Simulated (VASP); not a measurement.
# Ga2SbP (P-4m2) in VASP: single point with HSE06

Aim: the single point of Ga2SbP with HSE06.

All numbers are computed with VASP 6.6.1; they aren't measurements. Logs are shortened: lines on timing, memory, paths and dates and some standing lists are left out, and cuts for length are marked.

### 1 The cell of the first run

The structure is tetragonal, space group P-4m2 (No. 115). The conventional cell has a = 4.093 Å, b = 4.093 Å, c = 5.803 Å, α = 90.00°, β = 90.00°, γ = 90.00°. Within 3.2 Å of P (site symmetry -4m2) lie 4 Ga at 2.42 Å. Ga (site symmetry 2mm) has 2 P at 2.42 Å and 2 Sb at 2.60 Å within 3.2 Å. Within 3.4 Å of Sb (site symmetry -4m2) lie 4 Ga at 2.60 Å.

### 2 Single point, HSE06

The input, POSCAR:

```
Ga2SbP
1.0
    4.0926218447      0.0000000000      0.0000000000
    0.0000000000      4.0926218447      0.0000000000
    0.0000000000      0.0000000000      5.8034921710
P Ga Sb
1 2 1
Direct
    0.0000000000      0.0000000000      0.0000000000
    0.0000000000      0.5000000000      0.7759653074
    0.5000000000      0.0000000000      0.2240346926
    0.5000000000      0.5000000000      0.5000000000
```

The input, INCAR.step1:

```
SYSTEM = Ga2SbP
ALGO = Normal ; EDIFF = 1E-5
ENCUT = 520 ; GGA = PE
ISIF = 2 ; ISMEAR = -1
KPAR = 2 ; LASPH = .TRUE.
LCHARG = .FALSE. ; LREAL = .FALSE.
LWAVE = .TRUE. ; NBANDS = 26
NELM = 60 ; PREC = Accurate
SIGMA = 0.02
```

The input, INCAR.step2:

```
SYSTEM = Ga2SbP
ALGO = Normal ; EDIFF = 1E-6
ENCUT = 520 ; GGA = PE
HFSCREEN = 0.2079 ; ISIF = 2
ISMEAR = -1 ; ISTART = 1
KPAR = 2 ; LASPH = .TRUE.
LCHARG = .FALSE. ; LHFCALC = .TRUE.
LREAL = .FALSE. ; LWAVE = .FALSE.
NBANDS = 26 ; NELM = 60
PREC = Accurate ; PRECFOCK = Normal
SIGMA = 0.02
```

The input, KPOINTS:

```
k-points
0
G
  4 4 4
  0 0 0
```

Potentials or basis: VASP PAW PBE potentials, release 64 (P, Ga_d, Sb).

The run is started by

```bash
$ cat potpaw_PBE.64/P/POTCAR potpaw_PBE.64/Ga_d/POTCAR potpaw_PBE.64/Sb/POTCAR > POTCAR
$ cp INCAR.step1 INCAR
$ mpirun -np 2 vasp_std > vasp.out
$ cp INCAR.step2 INCAR
$ mpirun -np 2 vasp_std > vasp.out
```

OUTCAR:

```text
SYSTEM = Ga2SbP
   EDIFF = 1E-6
   ENCUT = 520
   GGA = PE
   HFSCREEN = 0.2079
   ISIF = 2
   ISMEAR = -1
   ISTART = 1
   LASPH = .TRUE.
   LHFCALC = .TRUE.
   LREAL = .FALSE.
   NELM = 60
   PREC = Accurate
   PRECFOCK = Normal

 ion  position               nearest neighbor table
   1  0.000  0.000  0.000-   2 2.42   3 2.42   2 2.42   3 2.42
   2  0.000  0.500  0.776-   1 2.42   1 2.42   4 2.60   4 2.60
   3  0.500  0.000  0.224-   1 2.42   1 2.42   4 2.60   4 2.60
   4  0.500  0.500  0.500-   2 2.60   3 2.60   3 2.60   2 2.60

  LATTYP: Found a simple tetragonal cell.
 ALAT       =     4.0926218447
 C/A-ratio  =     1.4180377253

  Lattice vectors:

 A1 = (   4.0926218447,   0.0000000000,   0.0000000000)
 A2 = (   0.0000000000,   4.0926218447,   0.0000000000)
 A3 = (   0.0000000000,   0.0000000000,   5.8034921710)

Analysis of symmetry for initial positions (statically):
=====================================================================
 Subroutine PRICEL returns:
 Original cell was already a primitive cell.

 Routine SETGRP: Setting up the symmetry group for a
 simple tetragonal supercell.

 Subroutine GETGRP returns: Found  8 space group operations
 (whereof  8 operations were pure point group operations)
 out of a pool of 16 trial point group operations.

The static configuration has the point symmetry D_2d.

Analysis of symmetry for dynamics (positions and initial velocities):
=====================================================================
 Subroutine PRICEL returns:
 Original cell was already a primitive cell.

 Routine SETGRP: Setting up the symmetry group for a
 simple tetragonal supercell.

 Subroutine GETGRP returns: Found  8 space group operations
 (whereof  8 operations were pure point group operations)
 out of a pool of 16 trial point group operations.

The dynamic configuration has the point symmetry D_2d.

 Subroutine INISYM returns: Found  8 space group operations
 (whereof  8 operations are pure point group operations),
 and found     1 'primitive' translations

----------------------------------------------------------------------------------------

                                     Primitive cell

  volume of cell :      97.2059

  direct lattice vectors                    reciprocal lattice vectors
     4.092621845  0.000000000  0.000000000     0.244342145  0.000000000  0.000000000
     0.000000000  4.092621845  0.000000000     0.000000000  0.244342145  0.000000000
     0.000000000  0.000000000  5.803492171     0.000000000  0.000000000  0.172310045

  length of vectors
     4.092621845  4.092621845  5.803492171     0.244342145  0.244342145  0.172310045

  position of ions in fractional coordinates (direct lattice)
     0.000000000  0.000000000  0.000000000
     0.000000000  0.500000000  0.775965307
     0.500000000  0.000000000  0.224034693
     0.500000000  0.500000000  0.500000000

  ion indices of the primitive-cell ions
   primitive index   ion index
                 1           1
                 2           2
                 3           3
                 4           4

----------------------------------------------------------------------------------------

 KPOINTS: k-points

Automatic generation of k-mesh.
 Grid dimensions read from file:
 generate k-points for:    4    4    4

 Generating k-lattice:

  Cartesian coordinates                     Fractional coordinates (reciprocal lattice)
     0.061085536  0.000000000  0.000000000     0.250000000  0.000000000  0.000000000
     0.000000000  0.061085536  0.000000000     0.000000000  0.250000000  0.000000000
     0.000000000  0.000000000  0.043077511     0.000000000  0.000000000  0.250000000

  Length of vectors
     0.061085536  0.061085536  0.043077511

  Shift w.r.t. Gamma in fractional coordinates (k-lattice)
     0.000000000  0.000000000  0.000000000

 Subroutine IBZKPT returns following result:
 ===========================================

 Found     18 irreducible k-points:

 Following reciprocal coordinates:
            Coordinates               Weight
  0.000000  0.000000  0.000000      1.000000
  0.250000  0.000000  0.000000      4.000000
  0.500000  0.000000  0.000000      2.000000
  0.250000  0.250000  0.000000      4.000000
  0.500000  0.250000  0.000000      4.000000
  0.500000  0.500000  0.000000      1.000000
[... 10 lines left out ...]
  0.500000  0.250000  0.500000      4.000000
  0.500000  0.500000  0.500000      1.000000
   k-points           NKPTS =     18   k-points in BZ     NKDIM =     64   number of bands    NBANDS=     26
   number of dos      NEDOS =    301   number of ions     NIONS =      4
   total plane-waves  NPLWV =  43200
   dimension x,y,z NGX =    30 NGY =   30 NGZ =   48
   dimension x,y,z NGXF=    60 NGYF=   60 NGZF=   96
   ions per type =               1   2   1
   NGX,Y,Z   is equivalent  to a cutoff of  12.19, 12.19, 13.75 a.u.
   NGXF,Y,Z  is equivalent  to a cutoff of  24.37, 24.37, 27.50 a.u.
 SYSTEM =  Ga2SbP
   PREC   = accura    normal or accurate (medium, high low for compatibility)
   ISTART =      1    job   : 0-new  1-cont  2-samecut
   ICHARG =      0    charge: 1-file 2-atom 10-const
   ISPIN  =      1    spin polarized calculation?
   LNONCOLLINEAR =      F non collinear calculations
   LSORBIT =      F    spin-orbit coupling
   LASPH  =      T    aspherical Exc in radial PAW
   ENCUT  =  520.0 eV  38.22 Ry    6.18 a.u.   7.61  7.61 10.79*2*pi/ulx,y,z
   NELM   =     60;   NELMIN=  2; NELMDL=  0     # of ELM steps
   EDIFF  = 0.1E-05   stopping-criterion for ELM
   LREAL  =      F    real-space projection
   EDIFFG = 0.1E-04   stopping-criterion for IOM
   NSW    =      0    number of steps for IOM
   IBRION =     -1    ionic relax: 0-MD 1-quasi-New 2-CG
   NFREE  =      0    steps in history (QN), initial steepest desc. (CG)
   ISIF   =      2    stress and relaxation
   ISYM   =      3    0-nonsym 1-usesym 2-fastsym
   POTIM  = 0.5000    time-step for ionic-motion
   TEBEG  =    0.0;   TEEND  =   0.0 temperature during run
   PSTRESS=    0.0 pullay stress
   NELECT =      36.0000    total number of electrons
   NUPDOWN=      -1.0000    fix difference up-down
   EMIN   =  10.00;   EMAX   =-10.00  energy-range for DOS
   EFERMI =   0.00;   METHOD = LEGACY
   ISMEAR =    -1;   SIGMA  =   0.02  broadening in eV -4-tet -1-fermi 0-gaus
   EFERMI_NEDOS =   21; number of points for ismear=-14 and -15
   IALGO  =     38    algorithm
   IMIX   =      1    mixing-type and parameters
     AMIX     =   0.40;   BMIX     =  1.00
     AMIX_MAG =   1.60;   BMIX_MAG =  1.00
  volume/ion in A,a.u.               =      24.30       163.99
  Fermi-wavevector in a.u.,A,eV,Ry     =   1.175650  2.221657 18.805338  1.382153
  Thomas-Fermi vector in A             =   2.312027
   LORBIT       =      0    0 simple, 1 ext, 2 COOP (PROOUT), +10 PAW based schemes
   GGA     = PE    functional components
   LHFCALC =     T    Hartree Fock is set to
   PRECFOCK=normal    Normal, Fast or Accurate (Low or Medium for compatibility)
   ENCUT4O =  -1.0   cutoff for four orbital integrals eV
   NKREDX  =     1    reduce k-point grid by
   NKREDY  =     1    reduce k-point grid by
   NKREDZ  =     1    reduce k-point grid by
   AEXX    =    0.2500 exact exchange contribution
   HFSCREEN=    0.2079 screening length (either q_TF or 0.3 A-1)
   HFSCREENC=   0.2079 screening length for correlation (either q_TF or 0.3 A-1)
   ENCUTFOCK=  -1.0 apply spherical cutoff to Coloumb kernel
   IVDW    =     0    specifies the selected vdW correction
   LEPSILON=     F    determine dielectric tensor
   LRPA    =     F    only Hartree local field effects (RPA)
 non-spin polarized calculation
  energy-cutoff  :      520.00
  volume of cell :       97.21
 maximum number of plane-waves:      2632
  NGX = 24; NGY = 24; NGZ = 36

 number of electron      36.0000032 magnetization

 Free energy of the ion-electron system (eV)
  ---------------------------------------------------
  ext. energy  EPLUGINS =         0.00000000
  ---------------------------------------------------
  free energy    TOTEN  =       -19.33656568 eV

  energy without entropy =      -19.33656568  energy(sigma->0) =      -19.33656568

 E-fermi :   5.0472     XC(G=0):  -7.8508

 val. band max:        4.6048944490   @ k =   0.0000   0.0000   0.0000
 cond. band min:       5.4794689246   @ k =   0.0000   0.0000   0.0000
 fundamental gap:      0.8745744756
 Fermi energy:         5.0471804106

 k-point     1 :       0.0000    0.0000    0.0000
  band No.  band energies     occupation
      1     -13.0795      2.00000
      2     -13.0325      2.00000
      3     -13.0325      2.00000
      4     -13.0209      2.00000
      5     -12.9913      2.00000
      6     -12.9913      2.00000
[... 18 lines left out ...]
     25      12.2105      0.00000
     26      14.3603      0.00000

 k-point     2 :       0.2500    0.0000    0.0000
  band No.  band energies     occupation
      1     -13.0721      2.00000
      2     -13.0433      2.00000
      3     -13.0273      2.00000
      4     -13.0156      2.00000
      5     -12.9969      2.00000
      6     -12.9969      2.00000
[... 18 lines left out ...]
     25      12.3885      0.00000
     26      12.8766      0.00000

 k-point     3 :       0.5000    0.0000    0.0000
  band No.  band energies     occupation
      1     -13.0669      2.00000
      2     -13.0541      2.00000
      3     -13.0191      2.00000
      4     -13.0142      2.00000
      5     -13.0057      2.00000
      6     -12.9973      2.00000
[... 398 lines left out ...]
 k-point    17 :       0.5000    0.2500    0.5000
  band No.  band energies     occupation
      1     -13.0742      2.00000
      2     -13.0596      2.00000
      3     -13.0270      2.00000
      4     -13.0021      2.00000
      5     -13.0006      2.00000
      6     -12.9915      2.00000
[... 18 lines left out ...]
     25      12.5132      0.00000
     26      12.6600      0.00000

 k-point    18 :       0.5000    0.5000    0.5000
  band No.  band energies     occupation
      1     -13.0828      2.00000
      2     -13.0650      2.00000
      3     -13.0278      2.00000
      4     -12.9914      2.00000
      5     -12.9914      2.00000
      6     -12.9869      2.00000
[... 18 lines left out ...]
     25      10.7396      0.00000
     26      10.7396      0.00000

------------------------ aborting loop because EDIFF is reached ----------------------------------------

  FORCE on cell =-STRESS in cart. coord.  units (eV):
  Direction    XX          YY          ZZ          XY          YZ          ZX
  --------------------------------------------------------------------------------------
  -------------------------------------------------------------------------------------
  Total        0.1697065      0.1697065     -0.2908205      0.0000000      0.0000000     -0.0000000
  in kB        2.7971536      2.7971536     -4.7933920      0.0000000      0.0000000     -0.0000000
  external PRESSURE =       0.2669717 kB  Pullay stress =       0.0000000 kB

 VOLUME and BASIS-vectors are now :
 -----------------------------------------------------------------------------
  energy-cutoff  :      520.00
  volume of cell :       97.21
      direct lattice vectors                 reciprocal lattice vectors
     4.092621845  0.000000000  0.000000000     0.244342145  0.000000000  0.000000000
     0.000000000  4.092621845  0.000000000     0.000000000  0.244342145  0.000000000
     0.000000000  0.000000000  5.803492171     0.000000000  0.000000000  0.172310045

 POSITION                                       TOTAL-FORCE (eV/Angst)
 -----------------------------------------------------------------------------------
      0.00000      0.00000      0.00000        -0.000000     -0.000000      0.000000
      0.00000      2.04631      4.50331         0.000000      0.000000     -0.061151
      2.04631      0.00000      1.30018         0.000000     -0.000000      0.061151
      2.04631      2.04631      2.90175        -0.000000     -0.000000      0.000000
 -----------------------------------------------------------------------------------
    total drift:                                0.000008     -0.000000      0.000002

  FREE ENERGIE OF THE ION-ELECTRON SYSTEM (eV)
  ---------------------------------------------------
  free  energy   TOTEN  =       -19.3365656798 eV

  energy  without entropy=      -19.3365656798  energy(sigma->0) =      -19.33656568
```

Run time: 75 min. Hardware: 2 MPI ranks of AMD EPYC 7R43 (Zen 3), shared host; peak memory 0.32 GiB.

Results:

| Item | Value |
| --- | --- |
| Free energy | -19.3366 eV |
| Pressure | 0.0 GPa |
| Largest force | 0.061 eV/Å |
| Band gap on the k mesh | 0.87 eV |

Forces on the atoms (eV/Å):
```
P    0.000  0.000  0.000
Ga   0.000  0.000 -0.061
Ga   0.000  0.000  0.061
Sb   0.000  0.000  0.000
```

Stress tensor (GPa, compression positive):
```
 0.28  0.00  0.00
 0.00  0.28  0.00
 0.00  0.00 -0.48
```

Caveat: the PAW data sets were made with another functional, which shifts forces and pressure a little; spin-orbit coupling is left out, which moves the levels of the heavy elements.
